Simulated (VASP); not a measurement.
# Si (P6_3/mmc) in VASP: a series of runs, part 2 of 2

VASP 6.6.1.

## (4) Single point, PBE

File INCAR:

```
  PREC = Accurate
  ENCUT = 520
  EDIFF = 1E-7
  ISMEAR = -1
  SIGMA = 0.05
  LREAL = F
  LASPH = T
  NELM = 80
  ALGO = Normal
  ISIF = 2
  LWAVE = F
  LCHARG = T
  GGA = PE
  LELF = T
  LVHAR = T
  NBANDS = 11
```

File KPOINTS:

```
regular mesh
0
Gamma
  19 19 11
```

File POSCAR:

```
Si
1.0
    2.1719490028      0.0000000000      0.0000000000
   -1.0859745014      1.8809630121      0.0000000000
    0.0000000000      0.0000000000      3.6182927195
Si
2
Direct
    0.3333333333      0.6666666667      0.2500000000
    0.6666666667      0.3333333333      0.7500000000
```

Potentials or basis: VASP PAW PBE potentials, release 64 (Si).

Run with:

```
cat potpaw_PBE.64/Si/POTCAR > POTCAR
mpirun -np 1 vasp_std > vasp.out
```

OUTCAR:

```text
PREC = Accurate
   ENCUT = 520
   EDIFF = 1E-7
   ISMEAR = -1
   LREAL = F
   LASPH = T
   NELM = 80
   ISIF = 2
   GGA = PE

 ion  position               nearest neighbor table
   1  0.333  0.667  0.250-   2 2.20   2 2.20   2 2.20   2 2.20   2 2.20   2 2.20   2 3.09   2 3.09
                             2 3.09   2 3.09   2 3.09   2 3.09
   2  0.667  0.333  0.750-   1 2.20   1 2.20   1 2.20   1 2.20   1 2.20   1 2.20   1 3.09   1 3.09
                             1 3.09   1 3.09   1 3.09   1 3.09

  LATTYP: Found a hexagonal cell.
 ALAT       =     2.1719490028
[... 520 lines left out ...]
      7      28.4546      0.00000
      8      32.2346      0.00000
      9      35.2802      0.00000
     10      36.5788      0.00000
     11      42.9802      0.00000

 [... further k-points ...]
[... 5 lines left out ...]
  --------------------------------------------------------------------------------------
  -------------------------------------------------------------------------------------
  Total       23.8956446     23.8956446     23.8978638      0.0000000      0.0000000      0.0000000
  in kB     2589.9760939   2589.9760937   2590.2166276      0.0000000      0.0000000      0.0000000
  external PRESSURE =    2590.0562718 kB  Pullay stress =       0.0000000 kB

 VOLUME and BASIS-vectors are now :
 -----------------------------------------------------------------------------
  energy-cutoff  :      520.00
  volume of cell :       14.78
      direct lattice vectors                 reciprocal lattice vectors
     2.171949003  0.000000000  0.000000000     0.460415967  0.265821282  0.000000000
    -1.085974501  1.880963012  0.000000000     0.000000000  0.531642565  0.000000000
     0.000000000  0.000000000  3.618292719     0.000000000  0.000000000  0.276373438

 POSITION                                       TOTAL-FORCE (eV/Angst)
 -----------------------------------------------------------------------------------
     -0.00000      1.25398      0.90457         0.000000      0.000000      0.000000
      1.08597      0.62699      2.71372         0.000000     -0.000000      0.000000
 -----------------------------------------------------------------------------------
    total drift:                                0.000000     -0.000000      0.000000

  FREE ENERGIE OF THE ION-ELECTRON SYSTEM (eV)
  ---------------------------------------------------
  free  energy   TOTEN  =        -3.6697773307 eV

  energy  without entropy=       -3.6652586210  energy(sigma->0) =       -3.66751798
```

OSZICAR:

```text
N       E                     dE             d eps       ncg     rms          rms(c)
DAV:   1     0.134233790715E+02    0.13423E+02   -0.39933E+03  5328   0.656E+02
DAV:   2    -0.354980459190E+01   -0.16973E+02   -0.16347E+02  7111   0.104E+02
DAV:   3    -0.389386306725E+01   -0.34406E+00   -0.34272E+00  6629   0.113E+01
DAV:   4    -0.389437782649E+01   -0.51476E-03   -0.51474E-03  6395   0.554E-01
DAV:   5    -0.389437839306E+01   -0.56656E-06   -0.56474E-06  6667   0.168E-02    0.136E+01
DAV:   6    -0.375346919038E+01    0.14091E+00   -0.63665E-03  6051   0.537E-01    0.771E+00
DAV:   7    -0.367044188862E+01    0.83027E-01   -0.15174E-02  5823   0.823E-01    0.415E-01
DAV:   8    -0.366980532222E+01    0.63657E-03   -0.18551E-04  7415   0.999E-02    0.134E-01
DAV:   9    -0.366977780207E+01    0.27520E-04   -0.10738E-05  6266   0.220E-02    0.433E-03
DAV:  10    -0.366977730190E+01    0.50017E-06   -0.20629E-07  6738   0.295E-03    0.160E-03
DAV:  11    -0.366977733071E+01   -0.28813E-07   -0.55094E-09  4021   0.542E-04
   1 F= -.36697773E+01 E0= -.36675180E+01  d E =-.451871E-02
```

stdout:

```text
POSCAR found type information on POSCAR Si
 POSCAR found :  1 types and       2 ions
 scaLAPACK will be used
 LDA part: xc-table for (Slater+PW92), standard interpolation
 POSCAR, INCAR and KPOINTS ok, starting setup
 FFT: planning ... GRIDC
 FFT: planning ... GRID_SOFT
 FFT: planning ... GRID
 WAVECAR not read
 entering main loop
```

It took 45 s on 1 thread of AMD EPYC 7R13, shared host; peak memory 0.11 GiB.

What came out:

```yaml
Free_energy: -3.6698 eV
Pressure: 259.0 GPa
Band_gap_on_the_k_mesh: zero (band 4 reaches 35.02 eV, above the bottom of band 5 at 18.09 eV)
```

## (5) Relaxation of cell and atoms, PBE, target pressure 260 GPa, at which the enthalpy is minimised

File INCAR:

```
SYSTEM = Si
PREC = Accurate
ENCUT = 600
EDIFF = 1E-6
ISMEAR = -1
SIGMA = 0.05
LREAL = .FALSE.
LASPH = .TRUE.
NELM = 80
ALGO = Normal
ISIF = 3
LWAVE = .FALSE.
LCHARG = .FALSE.
GGA = PE
IBRION = 2
NSW = 60
EDIFFG = -0.005
PSTRESS = 2600.0
```

File KPOINTS:

```
regular mesh
0
G
  19 19 11
  0 0 0
```

File POSCAR:

```
Si
1.0
    2.1813867825      0.0000000000      0.0000000000
   -1.0906933912      1.8891363691      0.0000000000
    0.0000000000      0.0000000000      3.5338465876
Si
2
Direct
    0.3333333333      0.6666666667      0.2500000000
    0.6666666667      0.3333333333      0.7500000000
```

Run with:

```
cat potpaw_PBE.64/Si/POTCAR > POTCAR
mpirun -np 1 vasp_std > vasp.out
```

Wall time 63 s (1 thread of Intel Xeon 6975P-C (Granite Rapids), shared host); peak memory 0.14 GiB.

Results (log left out):

```yaml
Free_energy: -3.6446 eV
Relaxed_volume: 7.38 Å³/atom
Relaxed_cell: a = 2.171 Å, b = 2.171 Å, c = 3.617 Å, α = 90.00°, β = 90.00°, γ = 120.00°
Space_group_after_relaxing_to_0.05_Å: P6_3/mmc (No. 194)
Energy_change_on_relaxing_the_enthalpy_is_what_falls: -181.1 meV/atom
Ionic_steps: 12
Pressure_after_relaxing: 260.0 GPa
Band_gap_on_the_k_mesh: zero (band 4 reaches 35.05 eV, above the bottom of band 5 at 18.12 eV)
```

Step by step:
```csv
step,energy change (eV),largest force (eV/Å),pressure (GPa),volume (Å³)
1,0.0000,0.0000,272.54,14.56
2,-1.8007,0.0000,204.12,15.78
3,-0.5406,0.0000,252.54,14.88
4,-0.5108,0.0000,253.66,14.86
5,-0.0029,0.0000,274.59,14.56
6,-0.3511,0.0000,260.43,14.76
7,-0.3544,0.0000,260.29,14.76
8,-0.3577,0.0000,260.16,14.76
9,-0.3768,0.0000,259.43,14.78
10,-0.3654,0.0000,259.85,14.77
11,-0.3598,0.0000,260.10,14.76
12,-0.3623,0.0000,259.99,14.77
```

Final structure:
```xyz
2
Lattice="2.1712 0.0000 0.0000 -1.0856 1.8803 0.0000 0.0000 0.0000 3.6169" Properties=species:S:1:pos:R:3 pbc="T T T"
Si    0.0000    1.2536    0.9042
Si    1.0856    0.6268    2.7127
```

Levels at points of the mesh, in eV from the Fermi level:
```tsv
k point	band 1	band 2	band 3	band 4	band 5	band 6	band 7	band 8
(0.00, 0.00, 0.00)	-21.82	-12.03	-10.36	13.61	13.61	13.98	14.76	14.76
```

Caveat: the cell is relaxed towards a set pressure, so the enthalpy falls and the energy may rise.

## (6) Relaxation of cell and atoms, PBE, target pressure 260 GPa, at which the enthalpy is minimised

File INCAR:

```
ALGO = Normal ; EDIFF = 1E-6
EDIFFG = -0.005 ; ENCUT = 600
GGA = PE ; IBRION = 2
ISIF = 3 ; ISMEAR = -1
LASPH = T ; LCHARG = F
LREAL = F ; LWAVE = F
NELM = 100 ; NSW = 32
PREC = Accurate ; PSTRESS = 2600.0
SIGMA = 0.05
```

File KPOINTS:

```
k-points
0
Gamma
  19 19 11
```

File POSCAR:

```
Si
1.0
    2.1724358177      0.0000000000      0.0000000000
   -1.0862179088      1.8813846062      0.0000000000
    0.0000000000      0.0000000000      3.6178145527
Si
2
Direct
    0.3333333333      0.6666666667      0.2500000000
    0.6666666667      0.3333333333      0.7500000000
```

Potentials or basis: VASP PAW PBE potentials, release 64 (Si).

Run with:

```
cat potpaw_PBE.64/Si/POTCAR > POTCAR
mpirun -np 1 vasp_std > vasp.out
```

OUTCAR:

```text
EDIFF = 1E-6
   EDIFFG = -0.005
   ENCUT = 600
   GGA = PE
   IBRION = 2
   ISIF = 3
   ISMEAR = -1
   LASPH = T
   LREAL = F
   NELM = 100
   NSW = 32
   PREC = Accurate
   PSTRESS = 2600.0

 ion  position               nearest neighbor table
   1  0.333  0.667  0.250-   2 2.20   2 2.20   2 2.20   2 2.20   2 2.20   2 2.20   2 3.09   2 3.09
                             2 3.09   2 3.09   2 3.09   2 3.09
   2  0.667  0.333  0.750-   1 2.20   1 2.20   1 2.20   1 2.20   1 2.20   1 2.20   1 3.09   1 3.09
                             1 3.09   1 3.09   1 3.09   1 3.09

  LATTYP: Found a hexagonal cell.
 ALAT       =     2.1724358177
 C/A-ratio  =     1.6653263232

  Lattice vectors:

 A1 = (   2.1724358177,   0.0000000000,   0.0000000000)
 A2 = (  -1.0862179088,   1.8813846062,   0.0000000000)
 A3 = (   0.0000000000,   0.0000000000,   3.6178145527)

Analysis of symmetry for initial positions (statically):
=====================================================================
 Subroutine PRICEL returns:
 Original cell was already a primitive cell.

 Routine SETGRP: Setting up the symmetry group for a
 hexagonal supercell.

 Subroutine GETGRP returns: Found 24 space group operations
 (whereof 12 operations were pure point group operations)
[... 173 lines left out ...]
  --------------------------------------------------------------------------------------
  -------------------------------------------------------------------------------------
  Total       23.8662819     23.8662819     23.8932469      0.0000000      0.0000000      0.0000000
  in kB     2585.9760933   2585.9760933   2588.8978307      0.0000001      0.0000000      0.0000000
  external PRESSURE =     -13.0499942 kB  Pullay stress =    2600.0000000 kB
[... 101 lines left out ...]
--------------------------------------- Ionic step        4  -------------------------------------------

 number of electron       8.0000000 magnetization

 Free energy of the ion-electron system (eV)
  ---------------------------------------------------
  ext. energy  EPLUGINS =         0.00000000
  ---------------------------------------------------
  free energy    TOTEN  =        -3.64449485 eV

  energy without entropy =       -3.63997411  energy(sigma->0) =       -3.64223448

 E-fermi :  21.4407     XC(G=0): -14.1457

 val. band max:       21.4384136503   @ k =   0.3158   0.1053   0.1818
 cond. band min:      21.4533677915   @ k =   0.0526   0.0000   0.4545
 fundamental gap:      0.0149541412
 Fermi energy:        21.4406883412

 k-point     1 :       0.0000    0.0000    0.0000
  band No.  band energies     occupation
      1      -0.3784      2.00000
      2       9.4173      2.00000
      3      11.0879      2.00000
      4      35.0419      0.00000
      5      35.0419      0.00000
      6      35.4250      0.00000
      7      36.2005      0.00000
      8      36.2005      0.00000
[... 243 lines left out ...]
 k-point    24 :       0.3158    0.1053    0.0000
  band No.  band energies     occupation
      1       5.3284      2.00000
      2      14.1771      2.00000
      3      14.6895      2.00000
      4      17.7417      2.00000
      5      22.8833      0.00000
      6      24.4531      0.00000
      7      28.4865      0.00000
      8      32.2581      0.00000

 [... further k-points ...]
[... 5 lines left out ...]
  --------------------------------------------------------------------------------------
  -------------------------------------------------------------------------------------
  Total       23.9574050     23.9574050     23.9722192      0.0000000      0.0000000      0.0000000
  in kB     2599.4313087   2599.4313086   2601.0386774      0.0000001      0.0000000      0.0000000
  external PRESSURE =      -0.0329018 kB  Pullay stress =    2600.0000000 kB
[... 21 lines left out ...]
  energy  without entropy=       -3.6399741119  energy(sigma->0) =       -3.64223448

  enthalpy is  TOTEN    =        20.3181514462 eV   P V=       23.9626462981

 reached required accuracy - stopping structural energy minimisation
```

Wall time 23 s (1 thread of Intel Xeon 6975P-C (Granite Rapids), shared host); peak memory 0.14 GiB.

What came out:

```
Free energy                                            : -3.6445 eV
Relaxed volume                                         : 7.38 Å³/atom
Relaxed cell                                           : a = 2.171 Å, b = 2.171 Å, c = 3.616 Å, α = 90.00°, β = 90.00°, γ = 120.00°
Space group after relaxing (to 0.05 Å)                 : P6_3/mmc (No. 194)
Energy change on relaxing (the enthalpy is what falls) : +16.5 meV/atom
Ionic steps                                            : 4
Pressure after relaxing                                : 260.0 GPa
Band gap on the k mesh                                 : zero (band 4 reaches 35.04 eV, above the bottom of band 5 at 18.11 eV)
```

Stress tensor (GPa, compression positive):
```
259.94   0.00   0.00
  0.00 259.94   0.00
  0.00   0.00 260.10
```

The path:
| step | energy change (eV) | largest force (eV/Å) | pressure (GPa) | volume (Å³) |
| --- | --- | --- | --- | --- |
| 1 | 0.0000 | 0.0000 | 258.70 | 14.79 |
| 2 | 0.2108 | 0.0000 | 267.01 | 14.66 |
| 3 | 0.0336 | 0.0000 | 260.03 | 14.77 |
| 4 | 0.0330 | 0.0000 | 260.00 | 14.77 |

Final structure:
```yaml
crystal:
  lattice:
    - [2.17136, 0.00000, 0.00000]
    - [-1.08568, 1.88046, 0.00000]
    - [0.00000, 0.00000, 3.61640]
  atoms:
    - { symbol: Si, position: [0.33333, 0.66667, 0.25000] }
    - { symbol: Si, position: [0.66667, 0.33333, 0.75000] }
```

Levels at points of the mesh, in eV from the Fermi level:
```csv
k point,band 2,band 3,band 4,band 5,band 6,band 7
"(0.00, 0.00, 0.00)",-12.02,-10.35,13.60,13.60,13.98,14.76
```

Caveat: the cell is relaxed towards a set pressure, so the enthalpy falls and the energy may rise.

## (7) The runs side by side

| task | cell | k mesh | cutoff (eV) | gap on the mesh (eV) | pressure (GPa) |
| --- | --- | --- | --- | --- | --- |
| single point | a = 3.333, b = 3.333, c = 3.629 Å, angles 90.0, 90.0, 120.0°, 4 atoms | 13 × 13 × 5 | 520 | none | 259.1 |
| single point | a = 2.172, b = 2.172, c = 3.618 Å, angles 90.0, 90.0, 120.0°, 2 atoms | 19 × 19 × 11 | 520 | none | 259.0 |
| relaxation of cell and atoms | relaxed to 260 GPa from a = 2.181, b = 2.181, c = 3.534 Å, angles 90.0, 90.0, 120.0°, 2 atoms | 19 × 19 × 11 | 600 | none | 260.0 |
| relaxation of cell and atoms | relaxed to 260 GPa from a = 2.172, b = 2.172, c = 3.618 Å, angles 90.0, 90.0, 120.0°, 2 atoms | 19 × 19 × 11 | 600 | none | 260.0 |

Alike in all rows: level PBE; potentials or basis VASP PAW PBE potentials, release 64 (Si); no spin polarisation; smearing fermi-dirac 0.05 eV.

Caveats: the cell is relaxed towards a set pressure, so the enthalpy falls and the energy may rise (some runs).

Absolute energies hang on the potentials; compare differences alone.
